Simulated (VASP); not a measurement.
A run of VASP 6.6.1 is set up as follows.

File INCAR:

```
PREC     = Accurate       # precision mode
ENCUT    = 400            # plane-wave cutoff, eV
EDIFF    = 1E-6           # SCF threshold, eV
ISMEAR   = 1              # smearing method
SIGMA    = 0.1            # smearing width, eV
LREAL    = F              # projectors in reciprocal space
LASPH    = T              # aspherical terms in the spheres
NELM     = 120            # most SCF steps
ALGO     = Normal         # electronic algorithm
ISIF     = 2              # what is computed and relaxed
LWAVE    = F              # write WAVECAR
LCHARG   = F              # write CHGCAR
LDIPOL   = T            
IDIPOL   = 3            
DIPOL    = 0.5 0.5 0.500
GGA      = PE             # functional
NBANDS   = 40             # bands
GGA_COMPAT= F            
NELMDL   = -8
```

Contents of KPOINTS:

```
Automatic mesh
0
Gamma
  6 6 1
```

File POSCAR:

```
TiAl14
1.0
    4.2859434061      2.4744905793      0.0000000000
   -4.2859434061      2.4744905793      0.0000000000
    0.0000000000      0.0000000000     21.3318960504
Al Ti
14 1
Direct
    0.0010599425      0.0000000000      0.2804808160
    0.3322733908      0.6656067242      0.2804808160
    0.6666666667      0.3343932758      0.2804808160
    0.3381991397      1.0000000000      0.3931019312
    0.6666666667      0.6715324730      0.3931019312
   -0.0048658063      0.3284675270      0.3931019312
    0.0000000000      0.6666666667      0.4999985547
    0.3333333333      0.3333333333      0.4999985547
   -0.0048663438      0.0000000000      0.6068959425
    0.3381996771      0.6715330104      0.6068959425
    0.6666666667      0.3284669896      0.6068959425
    0.3322741964      1.0000000000      0.7195176499
    0.6666666667      0.6656075298      0.7195176499
    0.0010591369      0.3343924702      0.7195176499
    0.6666666667      1.0000000000      0.4999997356
```

Potentials or basis: VASP PAW PBE potentials, release 64 (Al, Ti_sv).

Run with:

```bash
$ cat potpaw_PBE.64/Al/POTCAR potpaw_PBE.64/Ti_sv/POTCAR > POTCAR
$ mpirun -np 1 vasp_std > vasp.out
```

(1) Predict the largest force.

(2) Estimate the band gap on the k mesh.

## Answers

(1) 0.010 eV/Å.

(2) zero (bands 27 and 28 overlap by 0.70 eV).

Timing: the PBE single point behind this (15 atoms in its input) needed 3.8 min of wall time on one MPI rank of Intel Xeon 8481C. The host was shared with other jobs, which can slow a run.
